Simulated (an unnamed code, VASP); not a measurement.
**I in VASP and in the unnamed code**

Contents of INCAR:

```
  PREC = Accurate
  ENCUT = 600
  EDIFF = 1E-6
  ISMEAR = -1
  SIGMA = 0.05
  LREAL = False
  LASPH = True
  NELM = 80
  ALGO = Normal
  ISIF = 3
  LWAVE = False
  LCHARG = False
  GGA = PS
  IVDW = 13
  IBRION = 2
  NSW = 60
  EDIFFG = -0.01
```

File KPOINTS:

```
regular mesh
0
Gamma
  7 7 3
```

Contents of POSCAR:

```
I
1.0
    3.6350350000     -2.3950200000      0.0000000000
    3.6350350000      2.3950200000      0.0000000000
    0.0000000000      0.0000000000      9.7934400000
I
4
Direct
    0.6493000000      0.3507000000      0.3844000000
    0.1493000000      0.8507000000      0.1156000000
    0.3507000000      0.6493000000      0.6156000000
    0.8507000000      0.1493000000      0.8844000000
```

input.yaml

```yaml
crystal:
  lattice:
    - [3.635035, -2.39502, 0.0]
    - [3.635035, 2.39502, 0.0]
    - [0.0, 0.0, 9.79344]
  atoms:
    - { symbol: I, position: [0.6493, 0.3507, 0.3844] }
    - { symbol: I, position: [0.1493, 0.8507, 0.1156] }
    - { symbol: I, position: [0.3507, 0.6493, 0.6156] }
    - { symbol: I, position: [0.8507, 0.1493, 0.8844] }
hamiltonian:
  xc: pbesol
  pseudopotentials: { kind: paw }
  dispersion: d4
kpoints:
  mp_grid: { grid: [7, 7, 3] }
scf:
  occupations: { method: fermi_dirac, width: 0.05 }
output:
  forces: true
  stress: true
  eigenvalues: true
  write_density: true
  write_potential: true
  elf: true
  volumetric_format: npy
relax:
  f_tol: 0.01
  max_steps: 40
  cell: { stress_tol: 0.05 }
```

Alike in both runs: task relaxation of cell and atoms; functional PBEsol; dispersion D4; k mesh 7 × 7 × 3; occupations fermi-dirac, width 0.05 eV; no spin polarisation.

|  | VASP | unnamed code |
| --- | --- | --- |
| version | VASP 6.6.1 | unnamed code |
| potentials or method | VASP PAW PBE potentials, release 64 (I) | unnamed-code PAW |
| plane-wave cutoff (eV) | 600 | 420 |
| valence electrons in the cell | 28 | 68 |

The unnamed code gave:

```
gap on the k mesh at the Fermi level, each at its own relaxed structure (eV)  : 0.74
relaxed volume (Å³/atom)                                                      : 36.79
relaxed length of the cell vector where the two differ most in proportion (Å) : 9.531
```

Q: What did VASP give for the same quantities?

A: gap on the k mesh at the Fermi level, each at its own relaxed structure (eV): 0.73; relaxed volume (Å³/atom): 36.92; relaxed length of the cell vector where the two differ most in proportion (Å): 9.558.

VASP's potentials were made for PBE, not for PBEsol. VASP's potentials hold 28 valence electrons a cell and the unnamed code's 68, so a difference there can come from the potentials and not from the codes.

Neither program's run includes spin-orbit coupling. Noted on the unnamed code's run: odd divisions of the mesh miss points on the zone boundary, where band edges often lie, so the gap on the mesh can be too wide; the plane-wave basis is chosen anew once the cell has moved, so the energies of steps on either side of that aren't comparable.

Time and hardware:

- unnamed code: 57 s of wall time on 2 threads of an Arm Neoverse V2, started by `dft run input.yaml --threads 2 --pin off --max-ram 5632MiB --backend cpu --events-out ev --progress --plain --runs-dir out`.

Each time is that of a single run on a host shared with other jobs, which can slow it. The unnamed code's time covers its whole relaxation, of 9 steps. The unnamed code was a development build.
